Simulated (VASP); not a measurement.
**BN: elastic constants with PBE+D3(BJ)**

Crystal: BN.

```
B N
1.0
     0.00000    3.33648    2.16881
     1.25384    0.00000    2.16881
     1.25384    3.33648    0.00000
B N
1 1
Direct
  0.00011 0.00011 0.99989
  0.66659 0.66659 0.33341
```

- Program: VASP 6.6.1
- Task: elastic constants
- Functional: PBE
- Dispersion: D3(BJ)
- Potentials or basis: VASP PAW PBE potentials, release 64 (B, N)
- Cutoff: 600 eV
- k mesh: 12 × 12 × 12
- Occupations: gaussian, width 0.01 eV
- Spin: no spin polarisation
- Dipole correction: no
- Ions in elastic constants: relaxed
- Further INCAR settings: ALGO = Normal; EDIFF = 1e-08; IBRION = 6; POTIM = 0.015; NSW = 1; ISIF = 3

```json
{
  "Voigt bulk modulus": "240 GPa",
  "Highest phonon frequency at Γ, LO-TO splitting left out": "1355 cm⁻¹",
  "Dispersion energy per atom": "-0.140 eV"
}
```

Phonon frequencies in cm⁻¹ (negative: imaginary):
```
              q point          frequencies
(0.000, 0.000, 0.000)  0 0 0 752 1354 1355
```

Elastic tensor in Voigt notation (GPa, in the Cartesian axes of the cell as first typed):
```
873   0 198   0   0   0
  0  28  -9   0   0   0
198  -9 878   0   0   0
  0   0   0  -3   0   0
  0   0   0   0 339   0
  0   0   0   0   0   9
```

Clamped-ion elastic tensor (GPa):
```
906   0 165   0   0   0
  0  28  -9   0   0   0
165  -9 911   0   0   0
  0   0   0  -3   0   0
  0   0   0   0 372   0
  0   0   0   0   0   9
```

Wall time 13 min on 1 thread of Intel Xeon 6975P-C (shared host), peak memory 0.33 GiB.

On the elastic constants: the cell is under a tension of 0.10 GPa (a pressure of −0.10 GPa), the mean of the first three numbers on OUTCAR's first "in kB" line. By the convention of its IBRION = 6 tables, VASP leaves the pressure out of the nine constants of the upper-left block (C11, C12, …, C33). The slopes of stress against strain, which give the moduli and decide stability, include it. So 0.10 GPa was taken from those nine, and the others, such as C44, are unchanged.

Caveat: the elastic tensor has a negative eigenvalue, so either the cell is unstable as it stands or the mesh is too thin.
